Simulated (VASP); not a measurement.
Here is a VASP 6.6.1 calculation.

INCAR

```
SYSTEM = HfN
ALGO = Normal
EDIFF = 1E-7
EDIFFG = -0.05
ENCUT = 600
GGA = PE
GGA_COMPAT = .FALSE.
IBRION = 2
ISIF = 3
ISMEAR = 0
LASPH = .TRUE.
LCHARG = .FALSE.
LREAL = .FALSE.
LWAVE = .FALSE.
NELM = 120
NELMIN = 4
NSW = 100
PREC = Accurate
SIGMA = 0.1
```

KPOINTS

```
k-points
0
G
  8 8 8
  0 0 0
```

Contents of POSCAR:

```
HfN
1.0
    0.0000000000      2.2500000000      2.2500000000
    2.2500000000      0.0000000000      2.2500000000
    2.2500000000      2.2500000000      0.0000000000
Hf N
1 1
Direct
    0.0000000000      0.0000000000      0.0000000000
    0.5000000000      0.5000000000      0.5000000000
```

Potentials or basis: VASP PAW PBE potentials, release 64 (Hf_pv, N).

Run with:

```console
$ cat potpaw_PBE.64/Hf_pv/POTCAR potpaw_PBE.64/N/POTCAR > POTCAR
$ mpirun -np 1 vasp_std > vasp.out
```

Task: Estimate the band gap on the k mesh.

Result: Zero (an odd number of electrons rules out a gap without spin polarisation).

Task: Estimate the relaxed cell.

Result: a = 3.207 Å, b = 3.207 Å, c = 3.207 Å, α = 60.00°, β = 60.00°, γ = 60.00°.

Task: What does it give for the space group after relaxing (to 0.1 Å)?

Result: Fm-3m (No. 225).

Step by step:
```
step  energy change (eV)  largest force (eV/Å)  pressure (GPa)  volume (Å³)
   1              0.0000                0.0000            6.65        22.78
   2              0.0263                0.0000          -10.85        24.38
   3             -0.0109                0.0000           -0.07        23.33
```

Caveat: spin-orbit coupling is left out, which moves the levels of the heavy elements; an odd number of electrons without spin polarisation forces a metal; a magnetic or distorted state may lie lower.

Run time: the PBE cell relaxation behind this (2 atoms in its input) took 35 s of wall time on one MPI rank of Intel Xeon 8481C. The host was shared with other jobs, which can slow a run.
